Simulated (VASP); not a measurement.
# B3AsN2: single point with PBE

B3AsN2:

```
N B As
1.0
    -1.42472    1.42472    6.10283
     1.42472   -1.42472    6.10283
     1.42472    1.42472   -6.10283
N B As
2 3 1
Direct
  0.18011 0.18011 0.00000
  0.81989 0.81989 0.00000
  0.75000 0.25000 0.50000
  0.38972 0.88972 0.50000
  0.11028 0.61028 0.50000
  0.50000 0.50000 0.00000
```

* Program: VASP 6.6.1
* Task: single point
* Functional: PBE
* Potentials or basis: VASP PAW PBE potentials, release 64 (N, B, As)
* Cutoff: 600 eV
* k mesh: 12 × 12 × 12
* Occupations: fermi-dirac, width 0.02 eV
* Spin: no spin polarisation

The pressure is 0.6 GPa. The largest force is 0.118 eV/Å and the band gap on the k mesh is 0.80 eV (least direct gap 1.03 eV).

Forces on the atoms (eV/Å):
```
N    0.000  0.000  0.000
N    0.000  0.000  0.000
B    0.000  0.000  0.000
B    0.000  0.000 -0.118
B    0.000  0.000  0.118
As   0.000  0.000  0.000
```

Stress tensor (GPa, compression positive):
```
0.54 0.00 0.00
0.00 0.54 0.00
0.00 0.00 0.86
```

Levels at points of the mesh, in eV from the valence-band top:
| k point | band 10 | band 11 | band 12 | band 13 | band 14 | band 15 |
| --- | --- | --- | --- | --- | --- | --- |
| (0.00, 0.00, 0.00) | -2.38 | -0.08 | -0.08 | 0.95 | 1.50 | 3.86 |
| (0.50, 0.00, 0.00) | -5.66 | -3.88 | -0.01 | 2.50 | 3.77 | 4.06 |
| (0.50, 0.50, 0.00) | -7.21 | -6.29 | -5.66 | 0.89 | 2.52 | 3.00 |
| (0.50, 0.50, 0.50) | -4.49 | -0.66 | -0.66 | 0.80 | 2.33 | 3.25 |

It took 18 min on 1 thread of Intel Xeon 8259CL, with other jobs on the host, peak memory 0.53 GiB.

A k mesh can miss the band edges.
